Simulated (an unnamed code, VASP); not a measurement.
## ZnAuF3: VASP beside the unnamed code

```xyz
5
Lattice="3.1655 0.0000 0.0000 0.0000 3.1655 0.0000 0.0000 0.0000 7.2390" Properties=species:S:1:pos:R:3 pbc="T T T"
Zn    0.0000    0.0000    0.0000
Au    0.0000    0.0000    3.6195
F     1.5827    1.5827    0.0000
F     0.0000    1.5827    0.0000
F     1.5827    0.0000    0.0000
```

Alike in both runs: task relaxation of cell and atoms; functional PBE; k mesh 6 × 6 × 4; occupations gaussian, width 0.1 eV; no spin polarisation.

|  | VASP | unnamed code |
| --- | --- | --- |
| version | VASP 6.6.1 | unnamed code |
| potentials or method | VASP PAW PBE potentials, release 64 (Zn, Au, F), cutoff 600 eV | scalar-relativistic, plane waves, PAW |
| valence electrons in the cell | 44 | 52 |

|  | VASP | unnamed code | unnamed code less VASP |
| --- | --- | --- | --- |
| gap on the k mesh at the Fermi level, each at its own relaxed structure (eV) | none | none | - |
| relaxed volume (Å³/atom) | 17.80 | 18.61 | +0.810 |
| relaxed length of the cell vector where the two differ most in proportion (Å) | 4.037 | 4.172 | +0.1356 |

A gap of «none» marks a metal or a gap that the smearing closes. VASP's potentials hold 44 valence electrons a cell and the unnamed code's 52, so a difference there can come from the potentials and not from the codes.

Spin-orbit coupling is off throughout. Noted on VASP's run: the volume moved by over 15 %.

Run times:

- unnamed code: 59 s of wall time on 1 thread of an Intel Xeon Platinum 8488C (Sapphire Rapids), started by `dft run input.yaml --threads 1 --pin off --max-ram 2560MiB --backend cpu --events-out ev --progress --plain --runs-dir out`.

Each run was timed once on a host shared with other jobs, which can slow it. The unnamed code's time covers its whole relaxation, of 17 steps. The unnamed code was a development build. These times show the scale of the cost.
